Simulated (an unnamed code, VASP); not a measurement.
# Two plane-wave programs on BaZnSbF

```xyz
8
Lattice="4.4539 0.0000 0.0000 0.0000 4.4539 0.0000 0.0000 0.0000 9.7520" Properties=species:S:1:pos:R:3 pbc="T T T"
Ba    0.0000    2.2270    3.4201
Ba    2.2270    0.0000    6.3319
Zn    2.2270    2.2270    0.0000
Zn    0.0000    0.0000    0.0000
Sb    2.2270    0.0000    1.6092
Sb    0.0000    2.2270    8.1428
F     2.2270    2.2270    4.8760
F     0.0000    0.0000    4.8760
```

Alike in both runs: task single point; functional PBE; k mesh 6 × 6 × 4; occupations fermi-dirac, width 0.02 eV; no spin polarisation.

|  | VASP | unnamed code |
| --- | --- | --- |
| version | VASP 6.6.1 | unnamed code |
| potentials or method | VASP PAW PBE potentials, release 64 (Ba_sv, Zn, Sb, F) | plane waves, PAW |
| plane-wave cutoff (eV) | 600 | 420 |
| valence electrons in the cell | 68 | 88 |

VASP gave:

* pressure (GPa): 1.8
* rms of the force components (eV/Å): 0.088

**Question.** Estimate the unnamed code's values.

**Answer.** Pressure (GPa): 1.2; rms of the force components (eV/Å): 0.070.

Atom by atom the forces differ by 0.032 eV/Å (rms over components). With one functional, cell and mesh, what is left measures potentials, basis and numerics. VASP's potentials hold 68 valence electrons a cell and the unnamed code's 88, so a difference there can come from the potentials and not from the codes.

Spin-orbit coupling is off throughout.

Time and hardware:

|  | VASP | unnamed code |
| --- | --- | --- |
| wall time | not given | 14 s |
| run on | 1 core | 2 threads |
| processor | virtual AMD Turin | Arm Neoverse V2 |
| launch command | `mpirun -np 1 vasp_std > vasp.out` | `dft run input.yaml --threads 2 --pin off --max-ram 3686MiB --backend cpu --events-out ev --progress --plain --runs-dir out` |

Each run was timed once on a host shared with other jobs, which can slow it. A time includes anything else that the run computed. The unnamed code was a development build. These times show the scale of the cost.
